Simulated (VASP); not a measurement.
# Ti4Co3 in VASP: notebook

Runs on Ti4Co3. Level: PBEsol. Tasks: single point.

All numbers are computed with VASP 6.6.1; they aren't measurements. Logs are shortened: lines on timing, memory, paths and dates and some standing lists are left out, and cuts for length are marked.

**1. The cell of the first run**

The cell holds a slab with vacuum, 7 atoms: a = 2.939 Å, b = 2.939 Å, c = 23.816 Å, α = 90.00°, β = 90.00°, γ = 90.00°.

**2. Single point, PBEsol, collinear spin, ferromagnetic start**

Input file INCAR:

```
SYSTEM = Ti4Co3
ALGO     = Normal         ! electronic algorithm
DIPOL    = 0.5 0.5 0.500
EDIFF    = 1E-7           ! SCF threshold, eV
ENCUT    = 520            ! plane-wave cutoff, eV
GGA      = PS             ! functional
IDIPOL   = 3            
ISIF     = 2              ! what is computed and relaxed
ISMEAR   = 0              ! smearing method
ISPIN    = 2              ! spin polarisation
KPAR     = 4            
LASPH    = .True.         ! aspherical terms in the spheres
LCHARG   = .False.        ! write CHGCAR
LDIPOL   = .True.       
LMAXMIX  = 4              ! l up to which the mixer works
LORBIT   = 11             ! projections on sites
LREAL    = .False.        ! projectors in reciprocal space
LWAVE    = .False.        ! write WAVECAR
MAGMOM   = 0 0 0 0 0.75 0.75 0.75 ! initial moments
NBANDS   = 50             ! bands
NELM     = 150            ! most SCF steps
PREC     = Accurate       ! precision mode
SIGMA    = 0.1            ! smearing width, eV
```

Input file KPOINTS:

```
k-points
0
Gamma
  12 12 1
  0 0 0
```

Input file POSCAR:

```
Ti4Co3
1.0
    2.9385073288      0.0000000000      0.0000000000
    0.0000000000      2.9385073288      0.0000000000
    0.0000000000      0.0000000000     23.8155219864
Ti Co
4 3
Direct
    0.0000000000      0.0000000000      0.3149206641
    0.0000000000      0.0000000000      0.4383068880
    0.0000000000      0.0000000000      0.5616931120
    0.0000000000      0.0000000000      0.6850793359
    0.5000000000      0.5000000000      0.3766137761
    0.5000000000      0.5000000000      0.5000000000
    0.5000000000      0.5000000000      0.6233862239
```

Potentials or basis: VASP PAW PBE potentials, release 64 (Ti_sv, Co).

Launch:

```console
$ cat potpaw_PBE.64/Ti_sv/POTCAR potpaw_PBE.64/Co/POTCAR > POTCAR
$ mpirun -np 4 vasp_std > vasp.out
```

OUTCAR:

```text
SYSTEM = Ti4Co3
   EDIFF = 1E-7
   ENCUT = 520
   GGA = PS
   ISIF = 2
   ISMEAR = 0
   ISPIN = 2
   LASPH = .True.
   LORBIT = 11
   LREAL = .False.
   NELM = 150
   PREC = Accurate

 ion  position               nearest neighbor table
   1  0.000  0.000  0.315-   5 2.54   5 2.54   5 2.54   5 2.54
   2  0.000  0.000  0.438-   5 2.54   5 2.54   5 2.54   5 2.54   6 2.54   6 2.54   6 2.54   6 2.54

   3  0.000  0.000  0.562-   7 2.54   7 2.54   7 2.54   7 2.54   6 2.54   6 2.54   6 2.54   6 2.54

   4  0.000  0.000  0.685-   7 2.54   7 2.54   7 2.54   7 2.54
   5  0.500  0.500  0.377-   2 2.54   2 2.54   2 2.54   2 2.54   1 2.54   1 2.54   1 2.54   1 2.54
                             6 2.94
   6  0.500  0.500  0.500-   2 2.54   3 2.54   2 2.54   3 2.54   2 2.54   3 2.54   2 2.54   3 2.54
                             5 2.94   7 2.94
   7  0.500  0.500  0.623-   3 2.54   3 2.54   3 2.54   3 2.54   4 2.54   4 2.54   4 2.54   4 2.54
                             6 2.94

  LATTYP: Found a simple tetragonal cell.
 ALAT       =     2.9385073288
 C/A-ratio  =     8.1046324959

  Lattice vectors:

 A1 = (   2.9385073288,   0.0000000000,   0.0000000000)
 A2 = (   0.0000000000,   2.9385073288,   0.0000000000)
 A3 = (   0.0000000000,   0.0000000000,  23.8155219864)

Analysis of symmetry for initial positions (statically):
=====================================================================
 Subroutine PRICEL returns:
 Original cell was already a primitive cell.

 Routine SETGRP: Setting up the symmetry group for a
 simple tetragonal supercell.

 Subroutine GETGRP returns: Found 16 space group operations
 (whereof 16 operations were pure point group operations)
 out of a pool of 16 trial point group operations.

The static configuration has the point symmetry D_4h.

Analysis of symmetry for dynamics (positions and initial velocities):
=====================================================================
 Subroutine PRICEL returns:
 Original cell was already a primitive cell.

 Routine SETGRP: Setting up the symmetry group for a
 simple tetragonal supercell.

 Subroutine GETGRP returns: Found 16 space group operations
 (whereof 16 operations were pure point group operations)
 out of a pool of 16 trial point group operations.

The dynamic configuration has the point symmetry D_4h.

Analysis of structural, dynamic, and magnetic symmetry:
=====================================================================
 Subroutine PRICEL returns:
 Original cell was already a primitive cell.

 Routine SETGRP: Setting up the symmetry group for a
 simple tetragonal supercell.

 Subroutine GETGRP returns: Found 16 space group operations
 (whereof 16 operations were pure point group operations)
 out of a pool of 16 trial point group operations.

The overall configuration has the point symmetry D_4h.

 Subroutine INISYM returns: Found 16 space group operations
 (whereof 16 operations are pure point group operations),
 and found     1 'primitive' translations

----------------------------------------------------------------------------------------

                                     Primitive cell

  volume of cell :     205.6429

  direct lattice vectors                    reciprocal lattice vectors
     2.938507329  0.000000000  0.000000000     0.340308833  0.000000000  0.000000000
     0.000000000  2.938507329  0.000000000     0.000000000  0.340308833  0.000000000
     0.000000000  0.000000000 23.815521986     0.000000000  0.000000000  0.041989422

  length of vectors
     2.938507329  2.938507329 23.815521986     0.340308833  0.340308833  0.041989422

  position of ions in fractional coordinates (direct lattice)
     0.000000000  0.000000000  0.314920664
     0.000000000  0.000000000  0.438306888
     0.000000000  0.000000000  0.561693112
     0.000000000  0.000000000  0.685079336
     0.500000000  0.500000000  0.376613776
     0.500000000  0.500000000  0.500000000
     0.500000000  0.500000000  0.623386224

  ion indices of the primitive-cell ions
   primitive index   ion index
                 1           1
                 2           2
                 3           3
                 4           4
                 5           5
[... 63 lines left out ...]
   NGXF,Y,Z  is equivalent  to a cutoff of  27.16, 27.16, 25.13 a.u.
 SYSTEM =  Ti4Co3
   PREC   = accura    normal or accurate (medium, high low for compatibility)
   ISTART =      0    job   : 0-new  1-cont  2-samecut
   ICHARG =      2    charge: 1-file 2-atom 10-const
   ISPIN  =      2    spin polarized calculation?
   LNONCOLLINEAR =      F non collinear calculations
   LSORBIT =      F    spin-orbit coupling
   LASPH  =      T    aspherical Exc in radial PAW
   ENCUT  =  520.0 eV  38.22 Ry    6.18 a.u.   5.46  5.46 44.28*2*pi/ulx,y,z
   NELM   =    150;   NELMIN=  2; NELMDL= -5     # of ELM steps
   EDIFF  = 0.1E-06   stopping-criterion for ELM
   LREAL  =      F    real-space projection
   EDIFFG = 0.1E-05   stopping-criterion for IOM
   NSW    =      0    number of steps for IOM
   IBRION =     -1    ionic relax: 0-MD 1-quasi-New 2-CG
   NFREE  =      0    steps in history (QN), initial steepest desc. (CG)
   ISIF   =      2    stress and relaxation
   ISYM   =      2    0-nonsym 1-usesym 2-fastsym
   POTIM  = 0.5000    time-step for ionic-motion
   TEBEG  =    0.0;   TEEND  =   0.0 temperature during run
   PSTRESS=    0.0 pullay stress
   NELECT =      75.0000    total number of electrons
   NUPDOWN=      -1.0000    fix difference up-down
   EMIN   =  10.00;   EMAX   =-10.00  energy-range for DOS
   EFERMI =   0.00;   METHOD = LEGACY
   ISMEAR =     0;   SIGMA  =   0.10  broadening in eV -4-tet -1-fermi 0-gaus
   EFERMI_NEDOS =   21; number of points for ismear=-14 and -15
   IALGO  =     38    algorithm
   IMIX   =      4    mixing-type and parameters
     AMIX     =   0.40;   BMIX     =  1.00
     AMIX_MAG =   1.60;   BMIX_MAG =  1.00
  volume/ion in A,a.u.               =      29.38       198.25
  Fermi-wavevector in a.u.,A,eV,Ry     =   1.169654  2.210325 18.613997  1.368090
  Thomas-Fermi vector in A             =   2.306124
   LORBIT       =     11    0 simple, 1 ext, 2 COOP (PROOUT), +10 PAW based schemes
   GGA     = PS    functional components
   LHFCALC =     F    Hartree Fock is set to
   AEXX    =    0.0000 exact exchange contribution
   IVDW    =     0    specifies the selected vdW correction
   LEPSILON=     F    determine dielectric tensor
   LRPA    =     F    only Hartree local field effects (RPA)
 spin polarized calculation
 Gauss-broadening in eV      SIGMA  =   0.10
  energy-cutoff  :      520.00
  volume of cell :      205.64
 maximum number of plane-waves:      5609
 NGX is ok and might be reduce to    24

 dipolmoment           0.000000      0.000000      0.000000 electrons x Angstroem

 number of electron      75.0000011 magnetization       1.1584747

 dipolmoment           0.000000      0.000000     -0.000000 electrons x Angstroem

 Free energy of the ion-electron system (eV)
  ---------------------------------------------------
  ext. energy  EPLUGINS =         0.00000000
  ---------------------------------------------------
  free energy    TOTEN  =       -56.57212695 eV

  energy without entropy =      -56.51373170  energy(sigma->0) =      -56.54292933

 E-fermi :   2.3770     XC(G=0):  -6.7317

 val. band max:        2.3748080730   @ k =   0.1667   0.0833   0.0000
 cond. band min:       2.3769723649   @ k =   0.4167   0.1667   0.0000
 fundamental gap:      0.0021642919
 Fermi energy:         2.3769561551

 spin component 1

 k-point     1 :       0.0000    0.0000    0.0000
  band No.  band energies     occupation
      1     -54.5644      1.00000
      2     -54.5642      1.00000
      3     -54.4605      1.00000
      4     -54.4407      1.00000
      5     -31.0284      1.00000
      6     -30.9919      1.00000
[... 1237 lines left out ...]
     48       4.3045      0.00000
     49       4.8224      0.00000

 [... further k-points ...]

 spin component 2

 k-point     1 :       0.0000    0.0000    0.0000
  band No.  band energies     occupation
      1     -54.6780      1.00000
      2     -54.6780      1.00000
      3     -54.4709      1.00000
      4     -54.4509      1.00000
      5     -31.1566      1.00000
      6     -31.1433      1.00000
[... 1237 lines left out ...]
     48       4.2035      0.00000
     49       4.7981      0.00000

 [... further k-points ...]

 [bands above 49 left out]

------------------------ aborting loop because EDIFF is reached ----------------------------------------

 vacuum level on the upper side and lower side of the slab       (xc-potential included)         0.002         0.002

  FORCE on cell =-STRESS in cart. coord.  units (eV):
  Direction    XX          YY          ZZ          XY          YZ          ZX
  --------------------------------------------------------------------------------------
  -------------------------------------------------------------------------------------
  Total       -4.1736947     -4.1736947     -2.1964115      0.0000000      0.0000000      0.0000000
  in kB      -32.5175334    -32.5175334    -17.1123883      0.0000000      0.0000000      0.0000000
  external PRESSURE =     -27.3824851 kB  Pullay stress =       0.0000000 kB

 VOLUME and BASIS-vectors are now :
 -----------------------------------------------------------------------------
  energy-cutoff  :      520.00
  volume of cell :      205.64
      direct lattice vectors                 reciprocal lattice vectors
     2.938507329  0.000000000  0.000000000     0.340308833  0.000000000  0.000000000
     0.000000000  2.938507329  0.000000000     0.000000000  0.340308833  0.000000000
     0.000000000  0.000000000 23.815521986     0.000000000  0.000000000  0.041989422

 POSITION                                       TOTAL-FORCE (eV/Angst)
 -----------------------------------------------------------------------------------
      0.00000      0.00000      7.50000         0.000000      0.000000      0.556887
      0.00000      0.00000     10.43851        -0.000000      0.000000     -0.135025
      0.00000      0.00000     13.37701         0.000000     -0.000000      0.135025
      0.00000      0.00000     16.31552         0.000000     -0.000000     -0.556887
      1.46925      1.46925      8.96925         0.000000     -0.000000     -0.397991
      1.46925      1.46925     11.90776         0.000000     -0.000000      0.000000
      1.46925      1.46925     14.84627         0.000000     -0.000000      0.397991
 -----------------------------------------------------------------------------------
    total drift:                                0.000000     -0.000000     -0.000000

  FREE ENERGIE OF THE ION-ELECTRON SYSTEM (eV)
  ---------------------------------------------------
  free  energy   TOTEN  =       -56.5721269527 eV

  energy  without entropy=      -56.5137316993  energy(sigma->0) =      -56.54292933

 vacuum level on the upper side and lower side of the slab         6.703         6.703

 total charge

# of ion       s       p       d       tot
------------------------------------------
    1        2.241   6.087   1.901  10.229
    2        2.260   6.199   1.894  10.353
    3        2.260   6.199   1.894  10.353
    4        2.241   6.087   1.901  10.229
    5        0.546   0.482   7.341   8.369
    6        0.541   0.490   7.345   8.376
    7        0.546   0.482   7.341   8.369
--------------------------------------------------
tot         10.634  26.025  29.618  66.278

 magnetization (x)

# of ion       s       p       d       tot
------------------------------------------
    1       -0.001  -0.008  -0.119  -0.128
    2       -0.002  -0.007  -0.013  -0.022
    3       -0.002  -0.007  -0.013  -0.022
    4       -0.001  -0.008  -0.119  -0.128
    5        0.014  -0.001   0.485   0.499
    6        0.021  -0.003   0.650   0.668
    7        0.014  -0.001   0.485   0.499
--------------------------------------------------
tot          0.044  -0.035   1.358   1.368
```

It took 12 min on 4 MPI ranks of Intel Xeon Platinum 8559C (Emerald Rapids), shared host; peak memory 0.67 GiB.

Results:

* Free energy: -56.5721 eV
* Largest force: 0.557 eV/Å
* Net moment: 1.16 μB per cell
* Site moments: Ti -0.13, -0.02 (each value once); Co +0.50, +0.67 (each value once) μB
* Valence electrons inside the program's atomic spheres: Ti 10.23, 10.35 (each value once); Co 8.37, 8.38 (each value once)

Forces on the atoms (eV/Å):
```
Ti   0.000  0.000  0.557
Ti   0.000  0.000 -0.135
Ti   0.000  0.000  0.135
Ti   0.000  0.000 -0.557
Co   0.000  0.000 -0.398
Co   0.000  0.000  0.000
Co   0.000  0.000  0.398
```

Levels at points of the mesh, in eV from the Fermi level:
Spin up:
| k point | band 34 | band 35 | band 36 | band 37 | band 38 | band 39 | band 40 | band 41 | band 42 | band 43 |
| --- | --- | --- | --- | --- | --- | --- | --- | --- | --- | --- |
| (0.00, 0.00, 0.00) | -1.51 | -1.40 | -0.81 | -0.50 | -0.14 | 0.04 | 0.09 | 0.35 | 0.49 | 0.70 |
| (0.50, 0.00, 0.00) | -0.74 | -0.64 | -0.56 | -0.48 | -0.36 | -0.08 | 0.09 | 0.26 | 0.65 | 0.83 |
| (0.50, 0.50, 0.00) | -1.21 | -0.99 | -0.98 | -0.80 | -0.53 | -0.51 | -0.28 | -0.28 | 1.30 | 1.58 |
Spin down:
```tsv
k point	band 34	band 35	band 36	band 37	band 38	band 39	band 40	band 41
(0.00, 0.00, 0.00)	-1.17	-1.00	-0.91	-0.45	-0.25	-0.20	0.25	0.73
(0.50, 0.00, 0.00)	-0.81	-0.36	-0.22	-0.16	-0.14	0.07	0.20	0.55
(0.50, 0.50, 0.00)	-0.29	-0.29	-0.27	-0.27	-0.19	-0.09	0.02	0.13
```

Caveat: the PAW data sets were made with another functional, which shifts forces and pressure a little.

**3. Single point, PBEsol, collinear spin, ferromagnetic start**

INCAR, as its differences from that of step 2:

```diff
@@ -11,9 +11,9 @@
 KPAR     = 4            
-LASPH    = .True.         ! aspherical terms in the spheres
-LCHARG   = .False.        ! write CHGCAR
-LDIPOL   = .True.       
+LASPH    = .TRUE.         ! aspherical terms in the spheres
+LCHARG   = .FALSE.        ! write CHGCAR
+LDIPOL   = .TRUE.       
 LMAXMIX  = 4              ! l up to which the mixer works
 LORBIT   = 11             ! projections on sites
-LREAL    = .False.        ! projectors in reciprocal space
-LWAVE    = .False.        ! write WAVECAR
+LREAL    = .FALSE.        ! projectors in reciprocal space
+LWAVE    = .FALSE.        ! write WAVECAR
 MAGMOM   = 0 0 0 0 0.75 0.75 0.75 ! initial moments
```

Input file KPOINTS:

```
k-points
0
G
  12 12 1
  0 0 0
```

Input file POSCAR:

```
Ti4Co3
1.0
    2.9385073288      0.0000000000      0.0000000000
    0.0000000000      2.9385073288      0.0000000000
    0.0000000000      0.0000000000     23.8155219864
Ti Co
4 3
Direct
    0.0000000000      0.0000000000      0.3159448583
    0.0000000000      0.0000000000      0.4386859251
    0.0000000000      0.0000000000      0.5613140539
    0.0000000000      0.0000000000      0.6840551650
    0.5000000000      0.5000000000      0.3773107858
    0.5000000000      0.5000000000      0.4999999694
    0.5000000000      0.5000000000      0.6226892426
```

Potentials or basis: VASP PAW PBE potentials, release 64 (Ti_sv, Co).

Launch:

```console
$ cat potpaw_PBE.64/Ti_sv/POTCAR potpaw_PBE.64/Co/POTCAR > POTCAR
$ mpirun -np 4 vasp_std > vasp.out
```

It took 11 min on 4 MPI ranks of Intel Xeon Platinum 8559C (Emerald Rapids), shared host; peak memory 0.66 GiB.

The run converged. Its results:

| Item | Value |
| --- | --- |
| Free energy | -56.5822 eV |
| Largest force | 0.521 eV/Å |
| Band gap on the k mesh | zero (filled and empty bands overlap) |
| Net moment | 0.98 μB per cell |
| Site moments | Ti -0.15, -0.02 (each value once); Co +0.45, +0.63 (each value once) μB |
| Valence electrons inside the program's atomic spheres | Ti 10.23, 10.36 (each value once); Co 8.38, 8.39 (each value once) |

Forces in eV/Å, atoms in the order of the input:
```
Ti   0.000  0.000  0.521
Ti   0.000  0.000 -0.153
Ti   0.000  0.000  0.153
Ti   0.000  0.000 -0.521
Co   0.000  0.000 -0.420
Co   0.000  0.000  0.000
Co   0.000  0.000  0.420
```

Levels at points of the mesh, in eV from the Fermi level:
Spin up:
| k point | band 36 | band 37 | band 38 | band 39 | band 40 | band 41 |
| --- | --- | --- | --- | --- | --- | --- |
| (0.00, 0.00, 0.00) | -0.80 | -0.48 | -0.11 | 0.04 | 0.13 | 0.39 |
| (0.50, 0.00, 0.00) | -0.53 | -0.45 | -0.35 | -0.07 | 0.11 | 0.28 |
| (0.50, 0.50, 0.00) | -0.94 | -0.76 | -0.51 | -0.50 | -0.29 | -0.29 |
Spin down:
| k point | band 35 | band 36 | band 37 | band 38 | band 39 | band 40 | band 41 | band 42 |
| --- | --- | --- | --- | --- | --- | --- | --- | --- |
| (0.00, 0.00, 0.00) | -1.02 | -0.91 | -0.46 | -0.26 | -0.20 | 0.26 | 0.74 | 0.81 |
| (0.50, 0.00, 0.00) | -0.35 | -0.23 | -0.17 | -0.14 | 0.04 | 0.19 | 0.53 | 0.64 |
| (0.50, 0.50, 0.00) | -0.31 | -0.30 | -0.30 | -0.22 | -0.11 | -0.01 | 0.10 | 1.30 |

Caveat: the PAW data sets were made with another functional, which shifts forces and pressure a little.
